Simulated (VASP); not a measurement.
**TlGaPtC6N6: single point with PBE**

Crystal: TlGaPtC6N6.

```xyz
15
Lattice="0.0000 5.5119 5.5119 5.5119 0.0000 5.5119 5.5119 5.5119 0.0000" Properties=species:S:1:pos:R:3 pbc="T T T"
Tl    2.7559    2.7559    2.7559
Ga    0.0000    0.0000    0.0000
Pt    5.5119    5.5119    5.5119
C     2.1362    5.5119    5.5119
C     5.5119    8.8875    5.5119
C     5.5119    5.5119    8.8875
C     8.8875    5.5119    5.5119
C     5.5119    2.1362    5.5119
C     5.5119    5.5119    2.1362
N     3.3035    5.5119    5.5119
N     5.5119    7.7203    5.5119
N     5.5119    5.5119    7.7203
N     7.7203    5.5119    5.5119
N     5.5119    3.3035    5.5119
N     5.5119    5.5119    3.3035
```

* Program: VASP 6.6.1
* Task: single point
* Functional: PBE
* Potentials or basis: VASP PAW PBE potentials, release 64 (Tl_d, Ga_d, Pt, C, N)
* Cutoff: 520 eV
* k mesh: 4 × 4 × 4
* Occupations: gaussian, width 0.02 eV
* Spin: collinear spin
* Starting moments: [0.0, 0.0, 1.36, 0.0, 0.0, 0.0, 0.0, 0.0, 0.0, 0.0, 0.0, 0.0, 0.0, 0.0, 0.0] μB
* Dipole correction: no
* Further INCAR settings: LREAL = Auto; ALGO = Normal; EDIFF = 1e-07; NBANDS = 62

```json
{"Pressure": "0.3 GPa", "Largest force": "0.422 eV/Å", "Band gap on the k mesh": "0.86 eV", "Net moment": "2.00 μB per cell", "Site moments": "Tl -0.00; Ga +0.02; Pt +1.39; C +0.01; N +0.09 μB", "Valence electrons inside the program's atomic spheres": "Tl 11.02; Ga 11.61; Pt 8.91; C 2.60; N 3.86"}
```

Forces in eV/Å, atoms in the order of the input:
```
Tl   0.000  0.000  0.000
Ga   0.000  0.000  0.000
Pt   0.000  0.000  0.000
C   -0.422  0.000  0.000
C    0.000  0.422  0.000
C    0.000  0.000  0.422
C    0.422  0.000  0.000
C    0.000 -0.422  0.000
C    0.000  0.000 -0.422
N    0.421  0.000  0.000
N    0.000 -0.421  0.000
N    0.000  0.000 -0.421
N   -0.421  0.000  0.000
N    0.000  0.421  0.000
N    0.000  0.000  0.421
```

Levels at points of the mesh, in eV from the valence-band top:
Spin up:
```
           k point  band 42  band 43  band 44  band 45  band 46  band 47  band 48  band 49  band 50  band 51
(0.00, 0.00, 0.00)    -2.96    -2.96    -2.96    -0.01    -0.01     1.60     1.60     1.60     2.56     2.56
(0.50, 0.00, 0.00)    -2.75    -2.75    -2.72    -0.18    -0.18     0.93     1.44     1.44     2.16     2.41
(0.50, 0.50, 0.00)    -2.93    -2.64    -2.64    -0.32     0.00     0.95     1.30     1.30     2.47     2.76
```
Spin down:
```csv
k point,band 40,band 41,band 42,band 43,band 44,band 45,band 46,band 47,band 48,band 49
"(0.00, 0.00, 0.00)",-3.64,-3.64,-2.51,-2.51,-2.51,1.23,1.23,1.63,1.63,1.63
"(0.50, 0.00, 0.00)",-3.27,-3.27,-2.30,-2.30,-2.28,0.94,1.08,1.08,1.47,1.47
"(0.50, 0.50, 0.00)",-3.64,-3.64,-2.48,-2.19,-2.19,0.86,1.03,1.24,1.32,1.32
```

Wall time 11 min on 1 thread of Intel(R) Xeon(R) Platinum 8488C (Sapphire Rapids) (shared host), peak memory 0.78 GiB.

Caveat: spin-orbit coupling is left out, which moves the levels of the heavy elements. A k mesh can miss the band edges.
